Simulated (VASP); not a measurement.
Write the native input for VASP 6.6.1 that does the following.

| Item | Value |
| --- | --- |
| Task | single point |
| Functional | PBE |
| Potentials or basis | VASP PAW PBE potentials, release 64 (Ta_pv, Al) |
| Cutoff | 520 eV |
| k mesh | 10 × 10 × 6 |
| Occupations | gaussian, width 0.1 eV |
| Spin | no spin polarisation |
| Dipole correction | no |
| Further INCAR settings | ALGO = Fast; EDIFF = 1e-07; NBANDS = 28 |

The structure of Ta2Al5 lies in POSCAR:

```
Ta2Al5
1.0
    4.7516960917     -1.9185118725      0.0108160663
    4.7516960917      1.9185118725      0.0108160663
   -0.7109121509      0.0000000000      6.2415201678
Ta Al
2 5
Direct
    0.4347460958      0.4347460958      0.2812122952
    0.5652539042      0.5652539042      0.7187877048
    0.8543863694      0.8543863694      0.5752250483
    0.7184170212      0.7184170212      0.1446731166
    0.1456136306      0.1456136306      0.4247749517
    0.2815829788      0.2815829788      0.8553268834
    0.0000000000      0.0000000000      0.0000000000
```

These files were run (other wordings do the same):

INCAR

```
ALGO = Fast ; EDIFF = 1E-7
ENCUT = 520 ; GGA = PE
ISIF = 2 ; ISMEAR = 0
LASPH = True ; LCHARG = False
LREAL = False ; LWAVE = False
NBANDS = 28 ; NELM = 100
PREC = Accurate ; SIGMA = 0.1
```

KPOINTS

```
k-points
0
Gamma
  10 10 6
```

Potentials or basis: VASP PAW PBE potentials, release 64 (Ta_pv, Al).

Command:

```sh
$ cat potpaw_PBE.64/Ta_pv/POTCAR potpaw_PBE.64/Al/POTCAR > POTCAR
$ mpirun -np 1 vasp_std > vasp.out
```

It gave:

The pressure is 0.0 GPa and the largest force is 0.005 eV/Å. The band gap on the k mesh is zero (an odd number of electrons rules out a gap without spin polarisation).

Caveat: spin-orbit coupling is left out, which moves the levels of the heavy elements.

It took 13 min on 1 thread of Intel(R) Xeon(R) Platinum 8259CL CPU @ 2.50GHz (Skylake/Cascade Lake) (shared host), peak memory 0.58 GiB.
